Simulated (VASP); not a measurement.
# Cr (Pm-3m) in VASP: further runs

The runs below take Cr through electric field gradients, with PBE.

Everything below comes from runs of VASP 6.6.1. Logs are shortened: lines on timing, memory, paths and dates and some standing lists are left out, and cuts for length are marked.

**1. The cell of the first run**

The structure is cubic, space group Pm-3m (No. 221). The conventional cell has a = 2.293 Å, b = 2.293 Å, c = 2.293 Å, α = 90.00°, β = 90.00°, γ = 90.00°. Within 3.0 Å of Cr (site symmetry m-3m) lie 6 Cr at 2.29 Å.

This isn't the form of Cr at room conditions, which is bcc.

**2. Electric field gradients, PBE, collinear spin, ferromagnetic start (12.06 Å³/atom)**

Input file INCAR:

```
ALGO = Normal ; EDIFF = 1E-8
ENCUT = 520 ; GGA = PE
ISIF = 2 ; ISMEAR = -1
ISPIN = 2 ; LASPH = T
LCHARG = F ; LEFG = T
LMAXMIX = 4 ; LORBIT = 11
LREAL = F ; LWAVE = F
MAGMOM = 3 ; NBANDS = 16
NELM = 150 ; PREC = Accurate
SIGMA = 0.05
```

Input file KPOINTS:

```
k-points
0
Gamma
  16 16 16
```

Input file POSCAR:

```
Cr
1.0
    2.2932982678      0.0000000000      0.0000000000
    0.0000000000      2.2932982678      0.0000000000
    0.0000000000      0.0000000000      2.2932982678
Cr
1
Direct
    0.0000000000      0.0000000000      0.0000000000
```

Potentials or basis: VASP PAW PBE potentials, release 64 (Cr_pv).

On the command line:

```
cat potpaw_PBE.64/Cr_pv/POTCAR > POTCAR
mpirun -np 1 vasp_std > vasp.out
```

OUTCAR:

```text
EDIFF = 1E-8
   ENCUT = 520
   GGA = PE
   ISIF = 2
   ISMEAR = -1
   ISPIN = 2
   LASPH = T
   LORBIT = 11
   LREAL = F
   NELM = 150
   PREC = Accurate

 ion  position               nearest neighbor table
   1  0.000  0.000  0.000-

  LATTYP: Found a simple cubic cell.
 ALAT       =     2.2932982678

  Lattice vectors:

 A1 = (   2.2932982678,   0.0000000000,   0.0000000000)
 A2 = (   0.0000000000,   2.2932982678,   0.0000000000)
 A3 = (   0.0000000000,   0.0000000000,   2.2932982678)

Analysis of symmetry for initial positions (statically):
=====================================================================
 Subroutine PRICEL returns:
 Original cell was already a primitive cell.

 Routine SETGRP: Setting up the symmetry group for a
 simple cubic supercell.

 Subroutine GETGRP returns: Found 48 space group operations
 (whereof 48 operations were pure point group operations)
 out of a pool of 48 trial point group operations.

The static configuration has the point symmetry O_h .

Analysis of symmetry for dynamics (positions and initial velocities):
=====================================================================
 Subroutine PRICEL returns:
 Original cell was already a primitive cell.

 Routine SETGRP: Setting up the symmetry group for a
 simple cubic supercell.

 Subroutine GETGRP returns: Found 48 space group operations
 (whereof 48 operations were pure point group operations)
 out of a pool of 48 trial point group operations.

The dynamic configuration has the point symmetry O_h .

Analysis of structural, dynamic, and magnetic symmetry:
=====================================================================
 Subroutine PRICEL returns:
 Original cell was already a primitive cell.

 Routine SETGRP: Setting up the symmetry group for a
 simple cubic supercell.

 Subroutine GETGRP returns: Found 48 space group operations
 (whereof 48 operations were pure point group operations)
 out of a pool of 48 trial point group operations.

The overall configuration has the point symmetry O_h .

 Subroutine INISYM returns: Found 48 space group operations
 (whereof 48 operations are pure point group operations),
 and found     1 'primitive' translations

----------------------------------------------------------------------------------------

                                     Primitive cell

  volume of cell :      12.0610

  direct lattice vectors                    reciprocal lattice vectors
     2.293298268  0.000000000  0.000000000     0.436053179  0.000000000  0.000000000
     0.000000000  2.293298268  0.000000000     0.000000000  0.436053179  0.000000000
     0.000000000  0.000000000  2.293298268     0.000000000  0.000000000  0.436053179

  length of vectors
     2.293298268  2.293298268  2.293298268     0.436053179  0.436053179  0.436053179

  position of ions in fractional coordinates (direct lattice)
     0.000000000  0.000000000  0.000000000

  ion indices of the primitive-cell ions
   primitive index   ion index
                 1           1

----------------------------------------------------------------------------------------

 KPOINTS: k-points

Automatic generation of k-mesh.
 Grid dimensions read from file:
 generate k-points for:   16   16   16

 Generating k-lattice:

  Cartesian coordinates                     Fractional coordinates (reciprocal lattice)
     0.027253324  0.000000000  0.000000000     0.062500000  0.000000000  0.000000000
     0.000000000  0.027253324  0.000000000     0.000000000  0.062500000  0.000000000
     0.000000000  0.000000000  0.027253324     0.000000000  0.000000000  0.062500000

  Length of vectors
     0.027253324  0.027253324  0.027253324

[... 45 lines left out ...]
   ISTART =      0    job   : 0-new  1-cont  2-samecut
   ICHARG =      2    charge: 1-file 2-atom 10-const
   ISPIN  =      2    spin polarized calculation?
   LNONCOLLINEAR =      F non collinear calculations
   LSORBIT =      F    spin-orbit coupling
   LASPH  =      T    aspherical Exc in radial PAW
   ENCUT  =  520.0 eV  38.22 Ry    6.18 a.u.   4.26  4.26  4.26*2*pi/ulx,y,z
   NELM   =    150;   NELMIN=  2; NELMDL= -5     # of ELM steps
   EDIFF  = 0.1E-07   stopping-criterion for ELM
   LREAL  =      F    real-space projection
   EDIFFG = 0.1E-06   stopping-criterion for IOM
   NSW    =      0    number of steps for IOM
   IBRION =     -1    ionic relax: 0-MD 1-quasi-New 2-CG
   NFREE  =      0    steps in history (QN), initial steepest desc. (CG)
   ISIF   =      2    stress and relaxation
   ISYM   =      2    0-nonsym 1-usesym 2-fastsym
   POTIM  = 0.5000    time-step for ionic-motion
   TEBEG  =    0.0;   TEEND  =   0.0 temperature during run
   PSTRESS=    0.0 pullay stress
   NELECT =      12.0000    total number of electrons
   NUPDOWN=      -1.0000    fix difference up-down
   EMIN   =  10.00;   EMAX   =-10.00  energy-range for DOS
   EFERMI =   0.00;   METHOD = LEGACY
   ISMEAR =    -1;   SIGMA  =   0.05  broadening in eV -4-tet -1-fermi 0-gaus
   EFERMI_NEDOS =   21; number of points for ismear=-14 and -15
   IALGO  =     38    algorithm
   IMIX   =      4    mixing-type and parameters
     AMIX     =   0.40;   BMIX     =  1.00
     AMIX_MAG =   1.60;   BMIX_MAG =  1.00
  volume/ion in A,a.u.               =      12.06        81.39
  Fermi-wavevector in a.u.,A,eV,Ry     =   1.634336  3.088447 36.341902  2.671054
  Thomas-Fermi vector in A             =   2.725992
   LORBIT       =     11    0 simple, 1 ext, 2 COOP (PROOUT), +10 PAW based schemes
   GGA     = PE    functional components
   LHFCALC =     F    Hartree Fock is set to
   AEXX    =    0.0000 exact exchange contribution
   IVDW    =     0    specifies the selected vdW correction
   LEPSILON=     F    determine dielectric tensor
   LRPA    =     F    only Hartree local field effects (RPA)
 spin polarized calculation
  energy-cutoff  :      520.00
  volume of cell :       12.06
 maximum number of plane-waves:       341
 NGX is ok and might be reduce to    18
   NGX =  9   NGY =  9   NGZ =  9

 number of electron      11.9999988 magnetization      -0.0000873

 number of electron      11.9999988 magnetization       0.0000004

 Free energy of the ion-electron system (eV)
  ---------------------------------------------------
  ext. energy  EPLUGINS =         0.00000000
  ---------------------------------------------------
  free energy    TOTEN  =        -8.47723079 eV

  energy without entropy =       -8.46639153  energy(sigma->0) =       -8.47181116

 E-fermi :  10.4360     XC(G=0): -13.2896

 val. band max:       10.4190477912   @ k =   0.5000   0.3125   0.1875
 cond. band min:      10.4409616785   @ k =   0.4375   0.1250   0.1250
 fundamental gap:      0.0219138874
 Fermi energy:        10.4359892127

 spin component 1

 k-point     1 :       0.0000    0.0000    0.0000
  band No.  band energies     occupation
      1     -31.9908      1.00000
      2     -31.9908      1.00000
      3     -31.9908      1.00000
      4       2.8948      1.00000
      5       7.0313      1.00000
      6       7.0313      1.00000
[... 435 lines left out ...]
      5       8.3482      1.00000
      6       8.4834      1.00000
[... 8 lines left out ...]
     15      40.3038      0.00000
     16      40.8665      0.00000

 [... further k-points ...]

 spin component 2

 k-point     1 :       0.0000    0.0000    0.0000
  band No.  band energies     occupation
      1     -31.9908      1.00000
      2     -31.9908      1.00000
      3     -31.9908      1.00000
      4       2.8948      1.00000
      5       7.0313      1.00000
      6       7.0314      1.00000
[... 435 lines left out ...]
      5       8.3482      1.00000
      6       8.4834      1.00000
[... 8 lines left out ...]
     15      40.3038      0.00000
     16      40.8665      0.00000

 [... further k-points ...]

------------------------ aborting loop because EDIFF is reached ----------------------------------------

  FORCE on cell =-STRESS in cart. coord.  units (eV):
  Direction    XX          YY          ZZ          XY          YZ          ZX
  --------------------------------------------------------------------------------------
  -------------------------------------------------------------------------------------
  Total        0.9944321      0.9944321      0.9944321     -0.0000000      0.0000000     -0.0000000
  in kB      132.1003843    132.1003843    132.1003843     -0.0000000      0.0000000     -0.0000000
  external PRESSURE =     132.1003843 kB  Pullay stress =       0.0000000 kB

 VOLUME and BASIS-vectors are now :
 -----------------------------------------------------------------------------
  energy-cutoff  :      520.00
  volume of cell :       12.06
      direct lattice vectors                 reciprocal lattice vectors
     2.293298268  0.000000000  0.000000000     0.436053179  0.000000000  0.000000000
     0.000000000  2.293298268  0.000000000     0.000000000  0.436053179  0.000000000
     0.000000000  0.000000000  2.293298268     0.000000000  0.000000000  0.436053179

 POSITION                                       TOTAL-FORCE (eV/Angst)
 -----------------------------------------------------------------------------------
      0.00000      0.00000      0.00000         0.000000      0.000000      0.000000
 -----------------------------------------------------------------------------------
    total drift:                                0.000000      0.000000      0.000000

  FREE ENERGIE OF THE ION-ELECTRON SYSTEM (eV)
  ---------------------------------------------------
  free  energy   TOTEN  =        -8.4772307939 eV

  energy  without entropy=       -8.4663915311  energy(sigma->0) =       -8.47181116

 Electric field gradients (V/A^2)
---------------------------------------------------------------------
 ion       V_xx      V_yy      V_zz      V_xy      V_xz      V_yz
---------------------------------------------------------------------
   1      -0.000    -0.000     0.000     0.000     0.000     0.000
---------------------------------------------------------------------

 Electric field gradients after diagonalization (V/A^2)
 (convention: |V_zz| > |V_xx| > |V_yy|)
----------------------------------------------------------------------
 ion       V_xx      V_yy      V_zz     asymmetry (V_yy - V_xx)/ V_zz
----------------------------------------------------------------------
   1      -0.000    -0.000     0.000       0.164
----------------------------------------------------------------------

           NMR quadrupolar parameters

 Cq : quadrupolar parameter    Cq=e*Q*V_zz/h
 eta: asymmetry parameters     (V_yy - V_xx)/ V_zz
 Q  : nuclear electric quadrupole moment in mb (millibarn)
----------------------------------------------------------------------
 ion       Cq(MHz)       eta       Q (mb)
----------------------------------------------------------------------
   1       0.000       0.164       1.000
----------------------------------------------------------------------

 total charge

# of ion       s       p       d       tot
------------------------------------------
    1        0.461   6.326   4.416  11.204

 magnetization (x)

# of ion       s       p       d       tot
------------------------------------------
    1       -0.000  -0.000   0.000   0.000
```

Run time: 97 s. Hardware: 1 thread of Intel Xeon 8259CL, shared host; peak memory 0.16 GiB.

What came out:

* Free energy: -8.4772 eV
* Pressure: 13.2 GPa
* Band gap on the k mesh: zero (filled and empty bands overlap)
* Net moment: 0.00 μB per cell
* Largest electric field gradient by atom: under 0.05 V/Å² on every atom
* Valence electrons inside the program's atomic spheres: Cr 11.20

Caveat: the cell stands under pressure; the moments typed at the start vanished in this run.

**3. Electric field gradients, PBE, collinear spin, ferromagnetic start (12.57 Å³/atom)**

This run uses another cell than the first one, of 12.57 Å³/atom.

Input file INCAR:

```
PREC = Accurate ; ENCUT = 520
EDIFF = 1E-8 ; ISMEAR = -1
SIGMA = 0.05 ; LREAL = F
LASPH = T ; NELM = 150
ALGO = Normal ; ISIF = 2
LWAVE = F ; LCHARG = F
ISPIN = 2 ; MAGMOM = 3
LORBIT = 11 ; LMAXMIX = 4
GGA = PE ; LEFG = T
NBANDS = 16
```

Input file KPOINTS:

```
Automatic mesh
0
Gamma
  16 16 16
```

Input file POSCAR:

```
Cr
1.0
    2.3249643694      0.0000000000      0.0000000000
    0.0000000000      2.3249643694      0.0000000000
    0.0000000000      0.0000000000      2.3249643694
Cr
1
Direct
    0.0000000000      0.0000000000      0.0000000000
```

Potentials or basis: VASP PAW PBE potentials, release 64 (Cr_pv).

On the command line:

```
cat potpaw_PBE.64/Cr_pv/POTCAR > POTCAR
mpirun -np 1 vasp_std > vasp.out
```

OUTCAR:

```text
PREC = Accurate
   ENCUT = 520
   EDIFF = 1E-8
   ISMEAR = -1
   LREAL = F
   LASPH = T
   NELM = 150
   ISIF = 2
   ISPIN = 2
   LORBIT = 11
   GGA = PE

 ion  position               nearest neighbor table
   1  0.000  0.000  0.000-

  LATTYP: Found a simple cubic cell.
 ALAT       =     2.3249643694

  Lattice vectors:

 A1 = (   2.3249643694,   0.0000000000,   0.0000000000)
 A2 = (   0.0000000000,   2.3249643694,   0.0000000000)
 A3 = (   0.0000000000,   0.0000000000,   2.3249643694)

Analysis of symmetry for initial positions (statically):
=====================================================================
 Subroutine PRICEL returns:
 Original cell was already a primitive cell.

 Routine SETGRP: Setting up the symmetry group for a
 simple cubic supercell.

 Subroutine GETGRP returns: Found 48 space group operations
 (whereof 48 operations were pure point group operations)
[... 1120 lines left out ...]
     2.324964369  0.000000000  0.000000000     0.430114118  0.000000000  0.000000000
     0.000000000  2.324964369  0.000000000     0.000000000  0.430114118  0.000000000
     0.000000000  0.000000000  2.324964369     0.000000000  0.000000000  0.430114118

 POSITION                                       TOTAL-FORCE (eV/Angst)
 -----------------------------------------------------------------------------------
      0.00000      0.00000      0.00000         0.000000      0.000000      0.000000
 -----------------------------------------------------------------------------------
    total drift:                                0.000000      0.000000      0.000000

  FREE ENERGIE OF THE ION-ELECTRON SYSTEM (eV)
  ---------------------------------------------------
  free  energy   TOTEN  =        -8.5039411313 eV

  energy  without entropy=       -8.4928867627  energy(sigma->0) =       -8.49841395

 Electric field gradients (V/A^2)
---------------------------------------------------------------------
 ion       V_xx      V_yy      V_zz      V_xy      V_xz      V_yz
---------------------------------------------------------------------
   1       0.000    -0.000     0.000    -0.000    -0.000     0.000
---------------------------------------------------------------------

 Electric field gradients after diagonalization (V/A^2)
 (convention: |V_zz| > |V_xx| > |V_yy|)
----------------------------------------------------------------------
 ion       V_xx      V_yy      V_zz     asymmetry (V_yy - V_xx)/ V_zz
----------------------------------------------------------------------
   1       0.000    -0.000     0.000      -0.938
----------------------------------------------------------------------

           NMR quadrupolar parameters

 Cq : quadrupolar parameter    Cq=e*Q*V_zz/h
 eta: asymmetry parameters     (V_yy - V_xx)/ V_zz
 Q  : nuclear electric quadrupole moment in mb (millibarn)
----------------------------------------------------------------------
 ion       Cq(MHz)       eta       Q (mb)
----------------------------------------------------------------------
   1       0.000      -0.938       1.000
----------------------------------------------------------------------

 total charge

# of ion       s       p       d       tot
------------------------------------------
    1        0.450   6.307   4.363  11.119

 magnetization (x)

# of ion       s       p       d       tot
------------------------------------------
    1       -0.000   0.000   0.000   0.000
```

OSZICAR:

```text
N       E                     dE             d eps       ncg     rms          rms(c)
DAV:   1     0.848677545089E+02    0.84868E+02   -0.62524E+03 10832   0.847E+02
DAV:   2    -0.672899029322E+01   -0.91597E+02   -0.86744E+02 11272   0.245E+02
DAV:   3    -0.833015073398E+01   -0.16012E+01   -0.15979E+01 12048   0.363E+01
DAV:   4    -0.833635039251E+01   -0.61997E-02   -0.61995E-02 11640   0.224E+00
DAV:   5    -0.833640174875E+01   -0.51356E-04   -0.51355E-04 12168   0.183E-01    0.150E+01
DAV:   6    -0.843072079488E+01   -0.94319E-01   -0.17691E+00 11408   0.186E+01    0.341E+00
DAV:   7    -0.849340299260E+01   -0.62682E-01   -0.96479E-02 11032   0.278E+00    0.241E+00
DAV:   8    -0.850459471718E+01   -0.11192E-01   -0.51379E-03 11656   0.900E-01    0.880E-01
DAV:   9    -0.850316581142E+01    0.14289E-02   -0.36992E-03 11616   0.632E-01    0.301E-01
DAV:  10    -0.850385610913E+01   -0.69030E-03   -0.49368E-04 11080   0.265E-01    0.918E-02
DAV:  11    -0.850393128842E+01   -0.75179E-04   -0.51416E-05 12064   0.711E-02    0.364E-02
DAV:  12    -0.850394292997E+01   -0.11642E-04   -0.12460E-05 10864   0.244E-02    0.674E-03
DAV:  13    -0.850394171147E+01    0.12185E-05   -0.63902E-07 11824   0.735E-03    0.355E-03
DAV:  14    -0.850394115571E+01    0.55576E-06   -0.17789E-07 11136   0.474E-03    0.111E-03
DAV:  15    -0.850394112896E+01    0.26753E-07   -0.23905E-08 11248   0.139E-03    0.213E-04
DAV:  16    -0.850394113131E+01   -0.23497E-08   -0.83810E-10  5696   0.233E-04
   1 F= -.85039411E+01 E0= -.84984139E+01  d E =-.110544E-01  mag=     0.0000
```

stdout:

```text
POSCAR found type information on POSCAR Cr
 POSCAR found :  1 types and       1 ions
 scaLAPACK will be used
 LDA part: xc-table for (Slater+PW92), standard interpolation
 POSCAR, INCAR and KPOINTS ok, starting setup
 FFT: planning ... GRIDC
 FFT: planning ... GRID_SOFT
 FFT: planning ... GRID
 WAVECAR not read
 entering main loop
ion   1
```

It took 91 s on 1 thread of Intel Xeon 8259CL, shared host; peak memory 0.16 GiB.

What came out:

| Item | Value |
| --- | --- |
| Free energy | -8.5039 eV |
| Pressure | 3.9 GPa |
| Band gap on the k mesh | zero (filled and empty bands overlap) |
| Net moment | 0.00 μB per cell |
| Largest electric field gradient by atom | under 0.05 V/Å² on every atom |
| Valence electrons inside the program's atomic spheres | Cr 11.12 |

Caveat: the cell stands under pressure; the moments typed at the start vanished in this run.

The gap in the log of VASP goes by the Fermi energy; the results here count the filled bands.